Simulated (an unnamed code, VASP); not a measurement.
# CoSi: VASP beside the unnamed code

```
Co Si
1.0
     4.43079    0.00000    0.00000
     0.00000    4.43079    0.00000
     0.00000    0.00000    4.43079
Co Si
4 4
Direct
  0.14503 0.14503 0.14503
  0.35497 0.85497 0.64503
  0.64503 0.35497 0.85497
  0.85497 0.64503 0.35497
  0.84317 0.84317 0.84317
  0.65683 0.15683 0.34317
  0.34317 0.65683 0.15683
  0.15683 0.34317 0.65683
```

Alike in both runs: functional PBE; k mesh 8 × 8 × 8; occupations gaussian, width 0.05 eV; no spin polarisation.

The unnamed code relaxed the structure, and its values are those at the end. VASP's run is a single point on that final structure, the one shown.

|  | VASP | unnamed code |
| --- | --- | --- |
| version | VASP 6.6.1 | unnamed code |
| potentials or method | VASP PAW PBE potentials, release 64 (Co, Si) | scalar-relativistic, plane waves, PAW |
| plane-wave cutoff (eV) | 520 | 420 |
| valence electrons in the cell | 52 | 84 |

The unnamed code gave:

```
gap on the k mesh at the Fermi level (eV) : none
pressure (GPa)                            : 0.0
```

Q: Estimate VASP's values.

A: gap on the k mesh at the Fermi level (eV): none; pressure (GPa): -0.1.

A gap of «none» marks a metal or a gap that the smearing closes. With one functional, cell and mesh, what is left measures potentials, basis and numerics. VASP's potentials hold 52 valence electrons a cell and the unnamed code's 84, so a difference there can come from the potentials and not from the codes.

Cost of the runs:

- unnamed code: 14 s of wall time on 2 threads of an Intel Xeon Platinum 8488C (Sapphire Rapids), started by `dft run input.yaml --threads 2 --pin off --max-ram 5120MiB --backend cpu --events-out ev --progress --plain --runs-dir out`.

Each time is that of a single run on a shared host, so it is rough. The unnamed code's time covers its whole relaxation, of 2 steps. The unnamed code was a development build.
